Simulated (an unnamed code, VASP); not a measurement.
MgCd2Te3: VASP beside the unnamed code

```
CELL_PARAMETERS angstrom
-3.52877 3.71924 3.90414
3.52877 -3.71924 3.90414
3.52877 3.71924 -3.90414
ATOMIC_POSITIONS crystal
Mg 0.50000 0.50000 0.00000
Cd 0.50000 0.84957 0.34957
Cd 0.50000 0.15043 0.65043
Te 0.69579 0.19579 0.50000
Te 0.30421 0.80421 0.50000
Te 0.00000 0.00000 0.00000
```

Alike in both runs: task single point; functional PBE; k mesh 4 × 4 × 4; occupations gaussian, width 0.1 eV; no spin polarisation.

```csv
,VASP,unnamed code
version,VASP 6.6.1,unnamed code
potentials or method,"VASP PAW PBE potentials, release 64 (Mg, Cd, Te)","scalar-relativistic, plane waves, PAW"
plane-wave cutoff (eV),520,420
valence electrons in the cell,44,98
```

|  | VASP | unnamed code | unnamed code less VASP |
| --- | --- | --- | --- |
| gap on the k mesh at the Fermi level (eV) | none | none | - |
| rms of the force components (eV/Å) | 26.053 | 25.998 | -0.0552 |

Atom by atom the forces differ by 0.295 eV/Å (rms over components). A gap of «none» marks a metal or a gap that the smearing closes. VASP's potentials hold 44 valence electrons a cell and the unnamed code's 98, so a difference there can come from the potentials and not from the codes.

Spin-orbit coupling is off throughout.

Cost of the runs:

- unnamed code: 9.4 s of wall time on 1 thread of an AMD EPYC 7B13 (Zen 3), started by `dft run input.yaml --threads 1 --pin off --max-ram 2560MiB --backend cpu --events-out ev --progress --plain --runs-dir out`.

Each time is that of a single run on a shared host, so it is rough. A run may also have computed things that aren't shown. The unnamed code was a development build.
